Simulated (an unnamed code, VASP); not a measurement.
# Two plane-wave programs on Tl2Sn2H5

```xyz
9
Lattice="4.7876 0.0000 0.0000 -2.3938 4.1462 0.0000 0.0000 0.0000 8.0880" Properties=species:S:1:pos:R:3 pbc="T T T"
Tl    0.0000    2.7641    4.0440
Tl    2.3938    1.3821    4.0440
Sn    0.0000    0.0000    0.0000
Sn    0.0000    0.0000    4.0440
H     2.3938    0.0000    0.0000
H    -1.1969    2.0731    0.0000
H     1.1969    2.0731    0.0000
H     0.0000    2.7641    0.0000
H     2.3938    1.3821    0.0000
```

Alike in both runs: task single point; functional PBE; k mesh 6 × 6 × 2; occupations gaussian, width 0.1 eV; no spin polarisation.

```csv
,VASP,unnamed code
version,VASP 6.6.1,unnamed code
potentials or method,"VASP PAW PBE potentials, release 64 (Tl_d, Sn_d, H)","scalar-relativistic, plane waves, PAW"
plane-wave cutoff (eV),520,420
valence electrons in the cell,59,59
```

VASP gave:

```
gap on the k mesh at the Fermi level (eV)                     : none
pressure (GPa)                                                : 12.9
traceless stress, the component that is largest in VASP (GPa) : -15.72
```

Which values does the unnamed code return?

gap on the k mesh at the Fermi level (eV): none; pressure (GPa): 13.0; traceless stress, the component that is largest in VASP (GPa): -15.72.

A gap of «none» marks a metal or a gap that the smearing closes.

The k mesh is coarse, so the values compare programs but aren't converged. Spin-orbit coupling is off throughout.

How long it took:

- unnamed code: 4.5 s of wall time on 1 thread of an Arm Neoverse V2, started by `dft run input.yaml --threads 1 --pin off --max-ram 2560MiB --backend cpu --events-out ev --progress --plain --runs-dir out`.

Each run was timed once on a host shared with other jobs, which can slow it. A time includes anything else that the run computed. The unnamed code was a development build. These times show the scale of the cost.
